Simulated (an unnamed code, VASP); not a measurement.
# Ga2O3 in VASP and in the unnamed code

```
CELL_PARAMETERS angstrom
6.10700 -1.51855 0.00000
6.10700 1.51855 0.00000
-1.38599 0.00000 5.63001
ATOMIC_POSITIONS crystal
Ga 0.09050 0.09050 0.79460
Ga 0.90950 0.90950 0.20540
Ga 0.65866 0.65866 0.31402
Ga 0.34134 0.34134 0.68598
O 0.16450 0.16450 0.10980
O 0.83550 0.83550 0.89020
O 0.17330 0.17330 0.56320
O 0.82670 0.82670 0.43680
O 0.49590 0.49590 0.25660
O 0.50410 0.50410 0.74340
```

Alike in both runs: task single point; functional LDA; k mesh 6 × 6 × 5; no spin polarisation.

|  | VASP | unnamed code |
| --- | --- | --- |
| version | VASP 6.6.1 | unnamed code |
| potentials or method | VASP PAW LDA potentials, release 64 (Ga_d, O) | scalar-relativistic, plane waves, PAW |
| plane-wave cutoff (eV) | 520 | 420 |
| occupations | gaussian, width 0.01 eV | fixed |
| valence electrons in the cell | 88 | 88 |

|  | VASP | unnamed code | unnamed code less VASP |
| --- | --- | --- | --- |
| gap on the k mesh at the Fermi level (eV) | 2.36 | 2.35 | -0.011 |
| least direct gap on the mesh (eV) | 2.36 | 2.35 | -0.011 |

LDA's correlation is that of Perdew and Zunger in VASP and of Perdew and Wang (1992) in the unnamed code.

Time and hardware:

- unnamed code: 9.9 s of wall time on 4 threads of an Intel Xeon Platinum 8259CL (Skylake/Cascade Lake), started by `dft run input.yaml --threads 4 --pin off --max-ram 16384MiB --backend cpu --events-out ev --progress --plain --runs-dir out`.

Each run was timed once on a host shared with other jobs, which can slow it. A run may also have computed things that aren't shown. The unnamed code was a development build. These times show the scale of the cost.
